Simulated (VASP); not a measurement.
Set up this calculation in VASP 6.6.1, as the native input.

```
Task                   : relaxation of cell and atoms
Functional             : PBEsol
Potentials or basis    : VASP PAW PBE potentials, release 64 (Rh_pv)
Cutoff                 : 500 eV
k mesh                 : 9 × 9 × 9
Occupations            : gaussian, width 0.1 eV
Spin                   : no spin polarisation
Dipole correction      : no
Second try             : timeout
Further INCAR settings : ALGO = Normal; EDIFF = 1e-07; IBRION = 2; EDIFFG = -0.04; NSW = 90; ISIF = 3
```

The structure of Rh lies in POSCAR:

```
Rh
1.0
    1.4210446743      0.8204405252      6.8678197437
   -1.4210446743      0.8204405252      6.8678197437
    0.0000000000     -1.6408810505      6.8678197437
Rh
3
Direct
    0.0000000000      0.0000000000      0.0000000000
    0.2222200000      0.2222200000      0.2222200000
    0.7777800000      0.7777800000      0.7777800000
```

The input as run:

INCAR

```
PREC     = Accurate       # precision mode
ENCUT    = 500            # plane-wave cutoff, eV
EDIFF    = 1E-7           # SCF threshold, eV
ISMEAR   = 0              # smearing method
SIGMA    = 0.1            # smearing width, eV
LREAL    = F              # projectors in reciprocal space
LASPH    = T              # aspherical terms in the spheres
NELM     = 120            # most SCF steps
ALGO     = Normal         # electronic algorithm
ISIF     = 3              # what is computed and relaxed
LWAVE    = F              # write WAVECAR
LCHARG   = F              # write CHGCAR
GGA      = PS             # functional
IBRION   = 2              # ionic algorithm
NSW      = 90             # ionic steps
EDIFFG   = -0.04          # ionic threshold
GGA_COMPAT= F            
NELMIN   = 4            
KPAR     = 8
```

KPOINTS

```
Automatic mesh
0
Gamma
  9 9 9
```

Potentials or basis: VASP PAW PBE potentials, release 64 (Rh_pv).

Launch:

```console
$ cat potpaw_PBE.64/Rh_pv/POTCAR > POTCAR
$ mpirun -np 8 vasp_std > vasp.out
```

It gave:

```yaml
Relaxed_volume: 13.52 Å³/atom
Relaxed_cell: a = 6.710 Å, b = 6.710 Å, c = 6.710 Å, α = 23.03°, β = 23.03°, γ = 23.03°
Space_group_after_relaxing_to_0.1_Å: R-3m (No. 166)
Pressure_after_relaxing: 0.1 GPa
Largest_force_after_relaxing: 0.026 eV/Å
Band_gap_on_the_k_mesh: zero (an odd number of electrons rules out a gap without spin polarisation)
```

Caveat: the volume moved by over 15 % at a fixed basis, so the end points are rough; the highest band is partly filled, so the run has too few bands; the PAW data sets were made with another functional, which shifts forces and pressure a little.

It took 12 min on 8 MPI ranks on Intel(R) Xeon(R) Platinum 8375C CPU @ 2.90GHz (Ice Lake), with other jobs on the host, peak memory 0.48 GiB a rank.
